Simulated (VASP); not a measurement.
Crystal: Cs2VH6.

```
Cs V H
1.0
     0.00000    4.27648    4.27648
     4.27648    0.00000    4.27648
     4.27648    4.27648    0.00000
Cs V H
2 1 6
Direct
  0.25000 0.25000 0.25000
  0.75000 0.75000 0.75000
  0.00000 0.00000 0.00000
  0.18623 0.81377 0.81377
  0.81377 0.18623 0.18623
  0.81377 0.18623 0.81377
  0.18623 0.81377 0.18623
  0.81377 0.81377 0.18623
  0.18623 0.18623 0.81377
```

The cell was generated, and may not be a known phase.

```yaml
Program: VASP 6.6.1
Task: relaxation of cell and atoms
Functional: PBE
Potentials_or_basis: VASP PAW PBE potentials, release 64 (Cs_sv, V_sv, H)
Cutoff: 600 eV
k_mesh: 4 × 4 × 4
Occupations: gaussian, width 0.1 eV
Spin: collinear spin, ferromagnetic start
Starting_moments: "[0.0, 0.0, 2.0, 0.0, 0.0, 0.0, 0.0, 0.0, 0.0] μB"
```

At the start: pressure 9.6 GPa; volume 17.38 Å³/atom.

Task: Where does the relaxation end?

Result: Over 6 steps the energy falls by 133.8 meV/atom and the volume is 22.11 Å³/atom (+27.2 %); space group Fm-3m (No. 225, to 0.1 Å) before and after; moment 1.00 μB per cell.

The path:
```csv
step,energy change (eV),largest force (eV/Å),pressure (GPa),volume (Å³)
1,0.0000,2.0512,9.61,156.42
2,-1.1605,0.1913,0.33,181.22
3,-1.1614,0.1459,0.52,180.44
4,-1.1722,0.1330,0.42,182.25
5,-1.1956,0.0940,0.15,187.72
6,-1.2040,0.0100,-0.26,199.01
```

Final structure:
```
Cs V H
1.0
     0.00000    4.63390    4.63390
     4.63390    0.00000    4.63390
     4.63390    4.63390    0.00000
Cs V H
2 1 6
Cartesian
  2.3169 2.3169 2.3169
  6.9508 6.9508 6.9508
  4.6339 4.6339 9.2678
  7.5057 4.6339 4.6339
  1.7621 4.6339 4.6339
  4.6339 7.5057 4.6339
  4.6339 1.7621 4.6339
  4.6339 4.6339 7.5057
  4.6339 4.6339 1.7621
```

Caveat: the volume moved by over 15 % at a fixed basis, so the end points are rough.

Timing: the PBE cell relaxation behind this (9 atoms in its input) took 8.9 min of wall time on one MPI rank of Intel Xeon Platinum 8375C (Ice Lake). The command was `mpirun -np 1 vasp_std > vasp.out`. The host was shared with other jobs.
